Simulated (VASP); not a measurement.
Here is a VASP 6.6.1 calculation.

The input INCAR:

```
PREC     = Accurate       # precision mode
ENCUT    = 520            # plane-wave cutoff, eV
EDIFF    = 1E-8           # SCF threshold, eV
ISMEAR   = -1             # smearing method
SIGMA    = 0.08           # smearing width, eV
LREAL    = False          # projectors in reciprocal space
LASPH    = True           # aspherical terms in the spheres
NELM     = 100            # most SCF steps
ALGO     = Normal         # electronic algorithm
ISIF     = 2              # what is computed and relaxed
LWAVE    = False          # write WAVECAR
LCHARG   = False          # write CHGCAR
GGA      = PS             # functional
LEFG     = True         
NBANDS   = 16             # bands
```

File KPOINTS:

```
Automatic mesh
0
Gamma
  15 15 13
```

The input POSCAR:

```
TiB2
1.0
    3.0492597015      0.0000000000      0.0000000000
   -1.5246298507      2.6407363642      0.0000000000
    0.0000000000      0.0000000000      3.2497807555
Ti B
1 2
Direct
    0.0000000000      0.0000000000      0.0000000000
    0.3333333333      0.6666666667      0.5000000000
    0.6666666667      0.3333333333      0.5000000000
```

Potentials or basis: VASP PAW PBE potentials, release 64 (Ti_sv, B).

Launch:

```bash
$ cat potpaw_PBE.64/Ti_sv/POTCAR potpaw_PBE.64/B/POTCAR > POTCAR
$ mpirun -np 1 vasp_std > vasp.out
```

Q: Estimate the band gap on the k mesh.

A: Zero (bands 9 and 10 overlap by 0.45 eV).

Q: Estimate the pressure.

A: -9.5 GPa.

Stress tensor (GPa, compression positive):
```
 -8.91   0.00   0.00
  0.00  -8.91   0.00
  0.00   0.00 -10.68
```

Caveat: the cell stands under tension; without QUAD_EFG the Cq values of the log hold for a quadrupole moment of 1 mb, not for the nuclei; the PAW data sets were made with another functional, which shifts forces and pressure a little.

The VASP run behind this (3 atoms in its input) took 44 s (wall time) on one MPI rank of Intel Xeon Platinum 8488C (Sapphire Rapids). The host was shared, so the time is rough.
